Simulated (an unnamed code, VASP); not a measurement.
# Two plane-wave programs on MoSeS

```
S Mo Se
1.0
     3.14973    0.00000    0.00000
    -1.57487    2.72775    0.00000
     0.00000    0.00000   24.54000
S Mo Se
1 1 1
Direct
  0.33333 0.66667 0.55287
  0.00000 0.00000 0.61542
  0.33333 0.66667 0.68525
```

Alike in both runs: task single point; functional PBEsol; dispersion D3(BJ); k mesh 12 × 12 × 1; occupations gaussian, width 0.04 eV; no spin polarisation.

|  | VASP | unnamed code |
| --- | --- | --- |
| version | VASP 6.6.1 | unnamed code |
| potentials or method | VASP PAW PBE potentials, release 64 (S, Mo_sv, Se), cutoff 400 eV | scalar-relativistic, plane waves, PAW |
| valence electrons in the cell | 26 | 36 |

|  | VASP | unnamed code | unnamed code less VASP |
| --- | --- | --- | --- |
| gap on the k mesh at the Fermi level (eV) | 1.69 | 1.68 | -0.003 |
| least direct gap on the mesh (eV) | 1.90 | 1.89 | -0.003 |
| rms of the force components (eV/Å) | 0.043 | 0.043 | -0.0002 |

VASP's potentials were made for PBE, not for PBEsol, and the unnamed code warns of the same on its side. Atom by atom the forces differ by 0.024 eV/Å (rms over components). VASP's potentials hold 26 valence electrons a cell and the unnamed code's 36, so a difference there can come from the potentials and not from the codes.

Cost of the runs:

- unnamed code: 8 s of wall time on 2 threads of an Intel Xeon Platinum 8375C (Ice Lake), started by `dft run input.yaml --threads 2 --pin off --max-ram 5120MiB --backend cpu --events-out ev --progress --plain --runs-dir out`.

Each time is that of a single run on a host shared with other jobs, which can slow it. A run may also have computed things that aren't shown. The unnamed code was a development build. These times show the scale of the cost.
